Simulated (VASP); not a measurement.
# SnGe15 (F-43m) in VASP: single point with PBEsol

Aim: the single point of SnGe15 with PBEsol.

Program: VASP 6.6.1. These are calculated values, not measurements. Logs are shortened: lines on timing, memory, paths and dates and some standing lists are left out, and cuts for length are marked.

## 1. The cell of the first run

It takes space group F-43m (No. 216, cubic). Conventional cell: a = 11.470 Å, b = 11.470 Å, c = 11.470 Å, α = 90.00°, β = 90.00°, γ = 90.00°. Within 3.3 Å of Ge (site symmetry 3m) lie 4 Ge at 2.48 to 2.49 Å. Within 3.2 Å of Ge (site symmetry 3m) lie 3 Ge at 2.45 Å and 1 Sn at 2.57 Å. Within 3.3 Å of Ge (site symmetry -43m) lie 4 Ge at 2.48 Å. Within 3.2 Å of Ge (site symmetry 2mm) lie 4 Ge at 2.45 to 2.49 Å. Sn (site symmetry -43m) has 4 Ge at 2.57 Å within 3.4 Å.

## 2. Single point, PBEsol

INCAR reads:

```
PREC     = Accurate       # precision mode
ENCUT    = 520            # plane-wave cutoff, eV
EDIFF    = 1E-6           # SCF threshold, eV
ISMEAR   = 0              # smearing method
SIGMA    = 0.1            # smearing width, eV
LREAL    = Auto         
LASPH    = T              # aspherical terms in the spheres
NELM     = 100            # most SCF steps
ALGO     = Normal         # electronic algorithm
ISIF     = 2              # what is computed and relaxed
LWAVE    = F              # write WAVECAR
LCHARG   = F              # write CHGCAR
GGA      = PS             # functional
NBANDS   = 126            # bands
```

KPOINTS reads:

```
regular mesh
0
Gamma
  6 6 6
```

POSCAR reads:

```
SnGe15
1.0
    0.0000000000      5.7348882157      5.7348882157
    5.7348882157      0.0000000000      5.7348882157
    5.7348882157      5.7348882157      0.0000000000
Ge Sn
15 1
Direct
    0.0001726762      0.0001726762      0.0001726762
    0.0001726762      0.0001726762      0.4994819715
    0.0001726762      0.4994819715      0.0001726762
    0.0134125854      0.4955291382      0.4955291382
    0.4994819715      0.0001726762      0.0001726762
    0.4955291382      0.0134125854      0.4955291382
    0.4955291382      0.4955291382      0.0134125854
    0.4955291382      0.4955291382      0.4955291382
    0.1250000000      0.1250000000      0.1250000000
    0.1252253080      0.1252253080      0.6247746920
    0.1252253080      0.6247746920      0.1252253080
    0.1252253080      0.6247746920      0.6247746920
    0.6247746920      0.1252253080      0.1252253080
    0.6247746920      0.1252253080      0.6247746920
    0.6247746920      0.6247746920      0.1252253080
    0.6250000000      0.6250000000      0.6250000000
```

Potentials or basis: VASP PAW PBE potentials, release 64 (Ge_d, Sn_d).

Started as:

```sh
cat potpaw_PBE.64/Ge_d/POTCAR potpaw_PBE.64/Sn_d/POTCAR > POTCAR
mpirun -np 1 vasp_std > vasp.out
```

OUTCAR:

```text
PREC = Accurate
   ENCUT = 520
   EDIFF = 1E-6
   ISMEAR = 0
   LREAL = Auto
   LASPH = T
   NELM = 100
   ISIF = 2
   GGA = PS

 ion  position               nearest neighbor table
   1  0.000  0.000  0.000-   9 2.48  10 2.49  11 2.49  13 2.49
   2  0.000  0.000  0.499-   9 2.48  10 2.49  12 2.49  14 2.49
   3  0.000  0.499  0.000-   9 2.48  11 2.49  12 2.49  15 2.49
   4  0.013  0.496  0.496-  10 2.45  11 2.45  12 2.45  16 2.57
   5  0.499  0.000  0.000-   9 2.48  13 2.49  14 2.49  15 2.49
   6  0.496  0.013  0.496-  10 2.45  13 2.45  14 2.45  16 2.57
[... 8 lines left out ...]
  15  0.625  0.625  0.125-   8 2.45   7 2.45   3 2.49   5 2.49
  16  0.625  0.625  0.625-   4 2.57   6 2.57   7 2.57   8 2.57

  LATTYP: Found a face centered cubic cell.
 ALAT       =    11.4697764314

  Lattice vectors:

 A1 = (   0.0000000000,   5.7348882157,   5.7348882157)
 A2 = (   5.7348882157,   0.0000000000,   5.7348882157)
 A3 = (   5.7348882157,   5.7348882157,   0.0000000000)

Analysis of symmetry for initial positions (statically):
=====================================================================
 Subroutine PRICEL returns:
 Original cell was already a primitive cell.

 Routine SETGRP: Setting up the symmetry group for a
 face centered cubic supercell.

 Subroutine GETGRP returns: Found 24 space group operations
 (whereof  6 operations were pure point group operations)
 out of a pool of 48 trial point group operations.

The static configuration has the point symmetry C_3v.
 The point group associated with its full space group is T_d .

Analysis of symmetry for dynamics (positions and initial velocities):
=====================================================================
 Subroutine PRICEL returns:
 Original cell was already a primitive cell.

 Routine SETGRP: Setting up the symmetry group for a
 face centered cubic supercell.

 Subroutine GETGRP returns: Found 24 space group operations
 (whereof  6 operations were pure point group operations)
 out of a pool of 48 trial point group operations.

The dynamic configuration has the point symmetry C_3v.
 The point group associated with its full space group is T_d .

 Subroutine INISYM returns: Found 24 space group operations
 (whereof  6 operations are pure point group operations),
 and found     1 'primitive' translations

----------------------------------------------------------------------------------------

                                     Primitive cell

  volume of cell :     377.2288

  direct lattice vectors                    reciprocal lattice vectors
     0.000000000  5.734888216  5.734888216    -0.087185658  0.087185658  0.087185658
     5.734888216  0.000000000  5.734888216     0.087185658 -0.087185658  0.087185658
     5.734888216  5.734888216  0.000000000     0.087185658  0.087185658 -0.087185658

  length of vectors
     8.110356693  8.110356693  8.110356693     0.151009989  0.151009989  0.151009989

  position of ions in fractional coordinates (direct lattice)
     0.000172676  0.000172676  0.000172676
     0.000172676  0.000172676  0.499481972
     0.000172676  0.499481972  0.000172676
     0.013412585  0.495529138  0.495529138
     0.499481972  0.000172676  0.000172676
     0.495529138  0.013412585  0.495529138
[... 8 lines left out ...]
     0.624774692  0.624774692  0.125225308
     0.625000000  0.625000000  0.625000000

  ion indices of the primitive-cell ions
   primitive index   ion index
                 1           1
                 2           2
                 3           3
                 4           4
                 5           5
                 6           6
[... 8 lines left out ...]
                15          15
                16          16

----------------------------------------------------------------------------------------

 KPOINTS: regular mesh

Automatic generation of k-mesh.
 Grid dimensions read from file:
 generate k-points for:    6    6    6

 Generating k-lattice:

  Cartesian coordinates                     Fractional coordinates (reciprocal lattice)
    -0.014530943  0.014530943  0.014530943     0.166666667  0.000000000  0.000000000
     0.014530943 -0.014530943  0.014530943     0.000000000  0.166666667  0.000000000
     0.014530943  0.014530943 -0.014530943     0.000000000  0.000000000  0.166666667

  Length of vectors
     0.025168331  0.025168331  0.025168331

  Shift w.r.t. Gamma in fractional coordinates (k-lattice)
     0.000000000  0.000000000  0.000000000

 Subroutine IBZKPT returns following result:
 ===========================================

 Found     16 irreducible k-points:

 Following reciprocal coordinates:
            Coordinates               Weight
  0.000000  0.000000  0.000000      1.000000
  0.166667  0.000000  0.000000      8.000000
  0.333333  0.000000  0.000000      8.000000
  0.500000  0.000000  0.000000      4.000000
  0.166667  0.166667  0.000000      6.000000
  0.333333  0.166667  0.000000     24.000000
[... 8 lines left out ...]
 -0.333333  0.333333  0.166667     24.000000
 -0.333333  0.500000  0.166667     12.000000
   k-points           NKPTS =     16   k-points in BZ     NKDIM =     16   number of bands    NBANDS=    126
   number of dos      NEDOS =    301   number of ions     NIONS =     16
   total plane-waves  NPLWV = 216000
   dimension x,y,z NGX =    60 NGY =   60 NGZ =   60
   dimension x,y,z NGXF=   120 NGYF=  120 NGZF=  120
   ions per type =              15   1
   NGX,Y,Z   is equivalent  to a cutoff of  12.30, 12.30, 12.30 a.u.
   NGXF,Y,Z  is equivalent  to a cutoff of  24.60, 24.60, 24.60 a.u.
 SYSTEM =  unknown system
   PREC   = accura    normal or accurate (medium, high low for compatibility)
   ISTART =      0    job   : 0-new  1-cont  2-samecut
   ICHARG =      2    charge: 1-file 2-atom 10-const
   ISPIN  =      1    spin polarized calculation?
   LNONCOLLINEAR =      F non collinear calculations
   LSORBIT =      F    spin-orbit coupling
   LASPH  =      T    aspherical Exc in radial PAW
   ENCUT  =  520.0 eV  38.22 Ry    6.18 a.u.  15.08 15.08 15.08*2*pi/ulx,y,z
   NELM   =    100;   NELMIN=  2; NELMDL= -5     # of ELM steps
   EDIFF  = 0.1E-05   stopping-criterion for ELM
   LREAL  =      T    real-space projection
   EDIFFG = 0.1E-04   stopping-criterion for IOM
   NSW    =      0    number of steps for IOM
   IBRION =     -1    ionic relax: 0-MD 1-quasi-New 2-CG
   NFREE  =      0    steps in history (QN), initial steepest desc. (CG)
   ISIF   =      2    stress and relaxation
   ISYM   =      2    0-nonsym 1-usesym 2-fastsym
   POTIM  = 0.5000    time-step for ionic-motion
   TEBEG  =    0.0;   TEEND  =   0.0 temperature during run
   PSTRESS=    0.0 pullay stress
   NELECT =     224.0000    total number of electrons
   NUPDOWN=      -1.0000    fix difference up-down
   EMIN   =  10.00;   EMAX   =-10.00  energy-range for DOS
   EFERMI =   0.00;   METHOD = LEGACY
   ISMEAR =     0;   SIGMA  =   0.10  broadening in eV -4-tet -1-fermi 0-gaus
   EFERMI_NEDOS =   21; number of points for ismear=-14 and -15
   IALGO  =     38    algorithm
   IMIX   =      4    mixing-type and parameters
     AMIX     =   0.40;   BMIX     =  1.00
     AMIX_MAG =   1.60;   BMIX_MAG =  1.00
  volume/ion in A,a.u.               =      23.58       159.10
  Fermi-wavevector in a.u.,A,eV,Ry     =   1.376013  2.600288 25.761432  1.893412
  Thomas-Fermi vector in A             =   2.501296
   LORBIT       =      0    0 simple, 1 ext, 2 COOP (PROOUT), +10 PAW based schemes
   GGA     = PS    functional components
   LHFCALC =     F    Hartree Fock is set to
   AEXX    =    0.0000 exact exchange contribution
   IVDW    =     0    specifies the selected vdW correction
   LEPSILON=     F    determine dielectric tensor
   LRPA    =     F    only Hartree local field effects (RPA)
 non-spin polarized calculation
 Gauss-broadening in eV      SIGMA  =   0.10
  energy-cutoff  :      520.00
  volume of cell :      377.23
 maximum number of plane-waves:     10200
   NGX = 31   NGY = 31   NGZ = 31

 number of electron     223.9999926 magnetization

 Free energy of the ion-electron system (eV)
  ---------------------------------------------------
  ext. energy  EPLUGINS =         0.00000000
  ---------------------------------------------------
  free energy    TOTEN  =       -77.98641332 eV

  energy without entropy =      -77.98144467  energy(sigma->0) =      -77.98392900

 E-fermi :   4.8102     XC(G=0):  -9.9962

 val. band max:        4.7683057218   @ k =   0.0000   0.0000   0.0000
 cond. band min:       4.8730181594   @ k =   0.0000   0.0000   0.0000
 fundamental gap:      0.1047124376
 Fermi energy:         4.8102149748

 k-point     1 :       0.0000    0.0000    0.0000
  band No.  band energies     occupation
      1     -19.9999      2.00000
      2     -19.9999      2.00000
      3     -19.9999      2.00000
      4     -19.9920      2.00000
      5     -19.9920      2.00000
      6     -19.9920      2.00000
[... 116 lines left out ...]
    123       5.7333      0.00000
    124       7.3339      0.00000

 k-point     2 :       0.1667    0.0000    0.0000
  band No.  band energies     occupation
      1     -20.0036      2.00000
      2     -20.0015      2.00000
      3     -20.0015      2.00000
      4     -19.9934      2.00000
      5     -19.9934      2.00000
      6     -19.9921      2.00000
[... 1894 lines left out ...]
    123       8.0388      0.00000
    124       8.0460      0.00000
 [bands above 124 left out]

------------------------ aborting loop because EDIFF is reached ----------------------------------------

  FORCE on cell =-STRESS in cart. coord.  units (eV):
  Direction    XX          YY          ZZ          XY          YZ          ZX
  --------------------------------------------------------------------------------------
  -------------------------------------------------------------------------------------
  Total       -0.1495733     -0.1495733     -0.1495733      0.0000000     -0.0000000      0.0000000
  in kB       -0.6352719     -0.6352719     -0.6352719      0.0000000     -0.0000000      0.0000000
  external PRESSURE =      -0.6352719 kB  Pullay stress =       0.0000000 kB

 VOLUME and BASIS-vectors are now :
 -----------------------------------------------------------------------------
  energy-cutoff  :      520.00
  volume of cell :      377.23
      direct lattice vectors                 reciprocal lattice vectors
     0.000000000  5.734888216  5.734888216    -0.087185658  0.087185658  0.087185658
     5.734888216  0.000000000  5.734888216     0.087185658 -0.087185658  0.087185658
     5.734888216  5.734888216  0.000000000     0.087185658  0.087185658 -0.087185658

 POSITION                                       TOTAL-FORCE (eV/Angst)
 -----------------------------------------------------------------------------------
      0.00198      0.00198      0.00198         0.000356      0.000356      0.000356
      2.86546      2.86546      0.00198        -0.000356     -0.000356      0.000356
      2.86546      0.00198      2.86546        -0.000356      0.000356     -0.000356
      5.68361      2.91872      2.91872         0.000102     -0.000102     -0.000102
      0.00198      2.86546      2.86546         0.000356     -0.000356     -0.000356
      2.91872      5.68361      2.91872        -0.000102      0.000102     -0.000102
[... 8 lines left out ...]
      4.30117      4.30117      7.16603         0.000000     -0.000000     -0.002126
      7.16861      7.16861      7.16861        -0.000000     -0.000000     -0.000000
 -----------------------------------------------------------------------------------
    total drift:                                0.000000      0.000000     -0.000001

  FREE ENERGIE OF THE ION-ELECTRON SYSTEM (eV)
  ---------------------------------------------------
  free  energy   TOTEN  =       -77.9864133223 eV

  energy  without entropy=      -77.9814446688  energy(sigma->0) =      -77.98392900
```

Wall time 14 min (1 thread of Intel Xeon 6975P-C (Granite Rapids), shared host); peak memory 0.76 GiB.

Results:

```
Free energy            : -77.9864 eV
Pressure               : -0.1 GPa
Band gap on the k mesh : zero (filled and empty bands touch)
```

Forces in eV/Å, atoms in the order of the input:
```
Ge   0.000  0.000  0.000
Ge   0.000  0.000  0.000
Ge   0.000  0.000  0.000
Ge   0.000  0.000  0.000
Ge   0.000  0.000  0.000
Ge   0.000  0.000  0.000
Ge   0.000  0.000  0.000
Ge   0.000  0.000  0.000
Ge   0.000  0.000  0.000
Ge   0.000  0.000  0.002
Ge   0.000  0.002  0.000
Ge  -0.002  0.000  0.000
Ge   0.002  0.000  0.000
Ge   0.000 -0.002  0.000
Ge   0.000  0.000 -0.002
Sn   0.000  0.000  0.000
```

Caveat: semilocal functionals underestimate gaps, so a narrow gap can read as zero; the PAW data sets were made with another functional, which shifts forces and pressure a little; spin-orbit coupling is left out, which moves the levels of the heavy elements.
